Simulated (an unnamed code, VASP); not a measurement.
## Two plane-wave programs on InP

INCAR

```
SYSTEM = InP
PREC = Accurate ; ENCUT = 450
EDIFF = 1E-7 ; ISMEAR = 0
SIGMA = 0.02 ; LREAL = .FALSE.
LASPH = .TRUE. ; NELM = 120
ALGO = Normal ; ISIF = 2
LWAVE = .FALSE. ; LCHARG = .FALSE.
GGA = PS ; IBRION = 2
NSW = 60 ; EDIFFG = -0.002
GGA_COMPAT = .FALSE. ; NELMIN = 4
```

Contents of KPOINTS:

```
regular mesh
0
G
  10 10 10
  0 0 0
```

File POSCAR:

```
InP
1.0
    0.0183714973      2.9504624677      2.9320909704
    2.9504624677      0.0183714973      2.9320909704
    2.9688339650      2.9688339650      0.0000000000
In P
1 1
Direct
    0.0000000000      0.0000000000      0.0000000000
    0.2500000000      0.2500000000      0.2500000000
```

Input for the unnamed code:

```yaml
crystal:
  lattice:
    - [0.0183714973, 2.9504624687, 2.9320909714]
    - [2.9504624687, 0.0183714973, 2.9320909714]
    - [2.9688339661, 2.9688339661, 0.0]
  atoms:
    - { symbol: In, position: [0.0, 0.0, 0.0] }
    - { symbol: P, position: [0.25, 0.25, 0.25] }
basis:
  ecutwfc: 420
kpoints:
  mp_grid: { grid: [10, 10, 10] }
hamiltonian:
  xc: pbesol
  pseudopotentials: { kind: paw, paw: { folder: soft_1 } }
scf:
  occupations: { method: gaussian, width: 0.02 }
output:
  forces: true
  stress: true
  eigenvalues: true
relax:
  adjacent_minimum: "off"
  f_tol: 0.002
  max_steps: 40
```

Change from the starting cell: strained cell.

Alike in both runs: task relaxation of the atoms; functional PBEsol; k mesh 10 × 10 × 10; occupations gaussian, width 0.02 eV; no spin polarisation.

|  | VASP | unnamed code |
| --- | --- | --- |
| version | VASP 6.6.1 | unnamed code |
| potentials or method | VASP PAW PBE potentials, release 64 (In_d, P) | scalar-relativistic, plane waves, PAW |
| plane-wave cutoff (eV) | 450 | 420 |
| valence electrons in the cell | 18 | 18 |

```tsv
	VASP	unnamed code	unnamed code less VASP
gap on the k mesh at the Fermi level, each at its own relaxed structure (eV)	0.51	0.51	-0.001
```

VASP's potentials were made for PBE, not for PBEsol, and the unnamed code warns of the same on its side. The unnamed code's warnings: stress scf threshold loose.

Run times:

|  | unnamed code | VASP |
| --- | --- | --- |
| wall time | 5.2 s | not given |
| run on | 4 threads | 1 core |
| processor | Intel Xeon 6975P-C (Granite Rapids) | Intel Xeon 8259CL |
| launch command | `dft run input.yaml --threads 4 --pin off --max-ram 10240MiB --backend cpu --events-out ev --progress --plain --runs-dir out` | `mpirun -np 1 vasp_std > vasp.out` |

Each time is that of a single run on a shared host, so it is rough. The unnamed code's time covers its whole relaxation, of 4 steps. The unnamed code was a development build.
